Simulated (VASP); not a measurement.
# MnAs (P6_3/mmc) in VASP: further runs

The runs below take MnAs through single point, with BLYP, r2SCAN.

Program: VASP 6.6.1. These are calculated values, not measurements. Logs are shortened: lines on timing, memory, paths and dates and some standing lists are left out, and cuts for length are marked.

## 1. The cell of the first run

Symmetry: P6_3/mmc, No. 194, hexagonal system. Conventional cell: a = 3.781 Å, b = 3.781 Å, c = 5.627 Å, α = 90.00°, β = 90.00°, γ = 120.00°. As (site symmetry -6m2) has 6 Mn at 2.60 Å within 3.4 Å. Within 3.4 Å of Mn (site symmetry -3m) lie 6 As at 2.60 Å and 2 Mn at 2.81 Å.

## 2. Single point, BLYP, collinear spin, ferromagnetic start

INCAR

```
PREC = Accurate
ENCUT = 520
EDIFF = 1E-7
ISMEAR = -1
SIGMA = 0.05
LREAL = False
LASPH = True
NELM = 150
ALGO = Normal
ISIF = 2
LWAVE = False
LCHARG = False
ISPIN = 2
MAGMOM = 0 0 4 4
LORBIT = 11
LMAXMIX = 4
GGA = B5
ALDAX = 1.0
AGGAX = 1.0
AGGAC = 1.0
ALDAC = 0.0
NBANDS = 30
```

KPOINTS

```
regular mesh
0
Gamma
  8 8 5
```

POSCAR

```
MnAs
1.0
    3.7814915155      0.0000000000      0.0000000000
   -1.8907457578      3.2748677166      0.0000000000
    0.0000000000      0.0000000000      5.6266063822
As Mn
2 2
Direct
    0.6666666667      0.3333333333      0.7500000000
    0.3333333333      0.6666666667      0.2500000000
    0.0000000000      0.0000000000      0.5000000000
    0.0000000000      0.0000000000      0.0000000000
```

Potentials or basis: VASP PAW PBE potentials, release 64 (As, Mn_pv).

Launch:

```console
$ cat potpaw_PBE.64/As/POTCAR potpaw_PBE.64/Mn_pv/POTCAR > POTCAR
$ mpirun -np 1 vasp_std > vasp.out
```

OUTCAR:

```text
PREC = Accurate
   ENCUT = 520
   EDIFF = 1E-7
   ISMEAR = -1
   LREAL = False
   LASPH = True
   NELM = 150
   ISIF = 2
   ISPIN = 2
   LORBIT = 11
   GGA = B5

 ion  position               nearest neighbor table
   1  0.667  0.333  0.750-   3 2.60   4 2.60   3 2.60   4 2.60   3 2.60   4 2.60
   2  0.333  0.667  0.250-   3 2.60   4 2.60   3 2.60   4 2.60   3 2.60   4 2.60
   3  0.000  0.000  0.500-   1 2.60   2 2.60   1 2.60   2 2.60   1 2.60   2 2.60   4 2.81   4 2.81

   4  0.000  0.000  0.000-   1 2.60   2 2.60   1 2.60   2 2.60   1 2.60   2 2.60   3 2.81   3 2.81

  LATTYP: Found a hexagonal cell.
 ALAT       =     3.7814915155
 C/A-ratio  =     1.4879330971

  Lattice vectors:

 A1 = (   3.7814915155,   0.0000000000,   0.0000000000)
 A2 = (  -1.8907457578,   3.2748677166,   0.0000000000)
 A3 = (   0.0000000000,   0.0000000000,   5.6266063822)

Analysis of symmetry for initial positions (statically):
=====================================================================
 Subroutine PRICEL returns:
 Original cell was already a primitive cell.

 Routine SETGRP: Setting up the symmetry group for a
 hexagonal supercell.

 Subroutine GETGRP returns: Found 24 space group operations
 (whereof 12 operations were pure point group operations)
 out of a pool of 24 trial point group operations.

The static configuration has the point symmetry D_3d.
 The point group associated with its full space group is D_6h.

Analysis of symmetry for dynamics (positions and initial velocities):
=====================================================================
 Subroutine PRICEL returns:
 Original cell was already a primitive cell.

 Routine SETGRP: Setting up the symmetry group for a
 hexagonal supercell.

 Subroutine GETGRP returns: Found 24 space group operations
 (whereof 12 operations were pure point group operations)
 out of a pool of 24 trial point group operations.

The dynamic configuration has the point symmetry D_3d.
 The point group associated with its full space group is D_6h.

Analysis of structural, dynamic, and magnetic symmetry:
=====================================================================
 Subroutine PRICEL returns:
 Original cell was already a primitive cell.

 Routine SETGRP: Setting up the symmetry group for a
 hexagonal supercell.

 Subroutine GETGRP returns: Found 24 space group operations
 (whereof 12 operations were pure point group operations)
 out of a pool of 24 trial point group operations.

The overall configuration has the point symmetry D_3d.
 The point group associated with its full space group is D_6h.

 Subroutine INISYM returns: Found 24 space group operations
 (whereof 12 operations are pure point group operations),
 and found     1 'primitive' translations

----------------------------------------------------------------------------------------

                                     Primitive cell

  volume of cell :      69.6792

  direct lattice vectors                    reciprocal lattice vectors
     3.781491515  0.000000000  0.000000000     0.264445919  0.152677923  0.000000000
    -1.890745758  3.274867717  0.000000000     0.000000000  0.305355845  0.000000000
     0.000000000  0.000000000  5.626606382     0.000000000  0.000000000  0.177727023

  length of vectors
     3.781491515  3.781491516  5.626606382     0.305355845  0.305355845  0.177727023

  position of ions in fractional coordinates (direct lattice)
     0.666666667  0.333333333  0.750000000
     0.333333333  0.666666667  0.250000000
     0.000000000  0.000000000  0.500000000
     0.000000000  0.000000000  0.000000000

  ion indices of the primitive-cell ions
   primitive index   ion index
                 1           1
                 2           2
                 3           3
                 4           4

----------------------------------------------------------------------------------------

 KPOINTS: regular mesh

Automatic generation of k-mesh.
 Grid dimensions read from file:
 generate k-points for:    8    8    5

 Generating k-lattice:

  Cartesian coordinates                     Fractional coordinates (reciprocal lattice)
     0.033055740  0.019084740  0.000000000     0.125000000  0.000000000  0.000000000
     0.000000000  0.038169481  0.000000000     0.000000000  0.125000000  0.000000000
     0.000000000  0.000000000  0.035545405     0.000000000  0.000000000  0.200000000

  Length of vectors
     0.038169481  0.038169481  0.035545405

  Shift w.r.t. Gamma in fractional coordinates (k-lattice)
     0.000000000  0.000000000  0.000000000

 Subroutine IBZKPT returns following result:
 ===========================================

 Found     30 irreducible k-points:

 Following reciprocal coordinates:
            Coordinates               Weight
  0.000000  0.000000  0.000000      1.000000
  0.125000  0.000000  0.000000      6.000000
  0.250000  0.000000  0.000000      6.000000
  0.375000  0.000000  0.000000      6.000000
  0.500000  0.000000  0.000000      3.000000
  0.125000  0.125000  0.000000      6.000000
[... 16 lines left out ...]
  0.250000  0.000000  0.400000     12.000000
  0.375000  0.000000  0.400000     12.000000
 [... further k-points ...]
   k-points           NKPTS =     30   k-points in BZ     NKDIM =     30   number of bands    NBANDS=     30
   number of dos      NEDOS =    301   number of ions     NIONS =      4
   total plane-waves  NPLWV =  32928
   dimension x,y,z NGX =    28 NGY =   28 NGZ =   42
   dimension x,y,z NGXF=    56 NGYF=   56 NGZF=   84
   ions per type =               2   2
   NGX,Y,Z   is equivalent  to a cutoff of  12.31, 12.31, 12.41 a.u.
   NGXF,Y,Z  is equivalent  to a cutoff of  24.62, 24.62, 24.82 a.u.
 SYSTEM =  unknown system
   PREC   = accura    normal or accurate (medium, high low for compatibility)
   ISTART =      0    job   : 0-new  1-cont  2-samecut
   ICHARG =      2    charge: 1-file 2-atom 10-const
   ISPIN  =      2    spin polarized calculation?
   LNONCOLLINEAR =      F non collinear calculations
   LSORBIT =      F    spin-orbit coupling
   LASPH  =      T    aspherical Exc in radial PAW
   ENCUT  =  520.0 eV  38.22 Ry    6.18 a.u.   7.03  7.03 10.46*2*pi/ulx,y,z
   NELM   =    150;   NELMIN=  2; NELMDL= -5     # of ELM steps
   EDIFF  = 0.1E-06   stopping-criterion for ELM
   LREAL  =      F    real-space projection
   EDIFFG = 0.1E-05   stopping-criterion for IOM
   NSW    =      0    number of steps for IOM
   IBRION =     -1    ionic relax: 0-MD 1-quasi-New 2-CG
   NFREE  =      0    steps in history (QN), initial steepest desc. (CG)
   ISIF   =      2    stress and relaxation
   ISYM   =      2    0-nonsym 1-usesym 2-fastsym
   POTIM  = 0.5000    time-step for ionic-motion
   TEBEG  =    0.0;   TEEND  =   0.0 temperature during run
   PSTRESS=    0.0 pullay stress
   NELECT =      36.0000    total number of electrons
   NUPDOWN=      -1.0000    fix difference up-down
   EMIN   =  10.00;   EMAX   =-10.00  energy-range for DOS
   EFERMI =   0.00;   METHOD = LEGACY
   ISMEAR =    -1;   SIGMA  =   0.05  broadening in eV -4-tet -1-fermi 0-gaus
   EFERMI_NEDOS =   21; number of points for ismear=-14 and -15
   IALGO  =     38    algorithm
   IMIX   =      4    mixing-type and parameters
     AMIX     =   0.40;   BMIX     =  1.00
     AMIX_MAG =   1.60;   BMIX_MAG =  1.00
  volume/ion in A,a.u.               =      17.42       117.55
  Fermi-wavevector in a.u.,A,eV,Ry     =   1.313634  2.482409 23.478695  1.725635
  Thomas-Fermi vector in A             =   2.443943
   LORBIT       =     11    0 simple, 1 ext, 2 COOP (PROOUT), +10 PAW based schemes
   GGA     = B5    functional components
   LHFCALC =     F    Hartree Fock is set to
   AEXX    =    0.0000 exact exchange contribution
   IVDW    =     0    specifies the selected vdW correction
   LEPSILON=     F    determine dielectric tensor
   LRPA    =     F    only Hartree local field effects (RPA)
 spin polarized calculation
  energy-cutoff  :      520.00
  volume of cell :       69.68
 maximum number of plane-waves:      1888
   NGX = 15   NGY = 15   NGZ = 21

 number of electron      36.0000028 magnetization       6.2256838

 Free energy of the ion-electron system (eV)
  ---------------------------------------------------
  ext. energy  EPLUGINS =         0.00000000
  ---------------------------------------------------
  free energy    TOTEN  =       -24.55655675 eV

  energy without entropy =      -24.53527248  energy(sigma->0) =      -24.54591462

 E-fermi :   6.9406     XC(G=0): -10.3915

 val. band max:        6.9369224489   @ k =   0.0000   0.0000   0.0000
 cond. band min:       6.9644637708   @ k =   0.3750   0.1250   0.4000
 fundamental gap:      0.0275413219
 Fermi energy:         6.9406312901

 spin component 1

 k-point     1 :       0.0000    0.0000    0.0000
  band No.  band energies     occupation
      1     -42.7765      1.00000
      2     -42.7765      1.00000
      3     -42.7660      1.00000
      4     -42.7659      1.00000
      5     -42.5588      1.00000
      6     -42.4501      1.00000
[... 781 lines left out ...]
     29      15.9426      0.00000
     30      17.6724      0.00000

 [... further k-points ...]

 spin component 2

 k-point     1 :       0.0000    0.0000    0.0000
  band No.  band energies     occupation
      1     -39.4301      1.00000
      2     -39.4301      1.00000
      3     -39.4173      1.00000
      4     -39.4173      1.00000
      5     -39.4094      1.00000
      6     -39.2816      1.00000
[... 781 lines left out ...]
     29      16.4176      0.00000
     30      18.1307      0.00000

 [... further k-points ...]

------------------------ aborting loop because EDIFF is reached ----------------------------------------

  FORCE on cell =-STRESS in cart. coord.  units (eV):
  Direction    XX          YY          ZZ          XY          YZ          ZX
  --------------------------------------------------------------------------------------
  -------------------------------------------------------------------------------------
  Total        0.0773004      0.0773004      0.0690702     -0.0000000     -0.0000000      0.0000000
  in kB        1.7774160      1.7774160      1.5881742     -0.0000000     -0.0000000      0.0000000
  external PRESSURE =       1.7143354 kB  Pullay stress =       0.0000000 kB

 VOLUME and BASIS-vectors are now :
 -----------------------------------------------------------------------------
  energy-cutoff  :      520.00
  volume of cell :       69.68
      direct lattice vectors                 reciprocal lattice vectors
     3.781491515  0.000000000  0.000000000     0.264445919  0.152677923  0.000000000
    -1.890745758  3.274867717  0.000000000     0.000000000  0.305355845  0.000000000
     0.000000000  0.000000000  5.626606382     0.000000000  0.000000000  0.177727023

 POSITION                                       TOTAL-FORCE (eV/Angst)
 -----------------------------------------------------------------------------------
      1.89075      1.09162      4.21995         0.000000      0.000000      0.000000
     -0.00000      2.18325      1.40665        -0.000000     -0.000000      0.000000
      0.00000      0.00000      2.81330        -0.000000      0.000000      0.000000
      0.00000      0.00000      0.00000        -0.000000      0.000000      0.000000
 -----------------------------------------------------------------------------------
    total drift:                                0.000000     -0.000000      0.000000

  FREE ENERGIE OF THE ION-ELECTRON SYSTEM (eV)
  ---------------------------------------------------
  free  energy   TOTEN  =       -24.5565567495 eV

  energy  without entropy=      -24.5352724825  energy(sigma->0) =      -24.54591462

 total charge

# of ion       s       p       d       tot
------------------------------------------
    1        1.245   1.522   0.044   2.811
    2        1.245   1.522   0.044   2.811
    3        0.279   6.229   5.091  11.599
    4        0.279   6.229   5.091  11.599
--------------------------------------------------
tot          3.046  15.503  10.270  28.819

 magnetization (x)

# of ion       s       p       d       tot
------------------------------------------
    1        0.012  -0.139   0.007  -0.119
    2        0.012  -0.139   0.007  -0.119
    3        0.032   0.019   3.119   3.169
    4        0.032   0.019   3.119   3.169
--------------------------------------------------
tot          0.088  -0.240   6.252   6.100
```

Wall time 75 s (1 thread of Intel Xeon 6975P-C (Granite Rapids), shared host); peak memory 0.25 GiB.

Results:

```
Free energy                                           : -24.5566 eV
Pressure                                              : 0.2 GPa
Net moment                                            : 6.23 μB per cell
Site moments                                          : As -0.12; Mn +3.17 μB
Valence electrons inside the program's atomic spheres : As 2.81; Mn 11.60
```

Levels at points of the mesh, in eV from the Fermi level:
Spin up:
```
           k point  band 19  band 20  band 21  band 22  band 23  band 24
(0.00, 0.00, 0.00)    -0.31     0.42     0.42     1.58     2.66     2.66
(0.50, 0.00, 0.00)    -1.97    -1.74    -1.55    -0.63     1.16     3.03
```
Spin down:
```
           k point  band 12  band 13  band 14  band 15  band 16  band 17  band 18  band 19
(0.00, 0.00, 0.00)    -1.14    -0.16    -0.16     0.00     0.00     0.35     0.35     1.26
(0.50, 0.00, 0.00)    -2.95    -2.66    -2.08    -1.24     0.60     0.60     0.70     0.81
```

Caveat: the PAW data sets were made with another functional, which shifts forces and pressure a little; the run started ferromagnetic, and an antiferromagnetic order may lie lower in energy.

(Continued in part 2 of 2.)
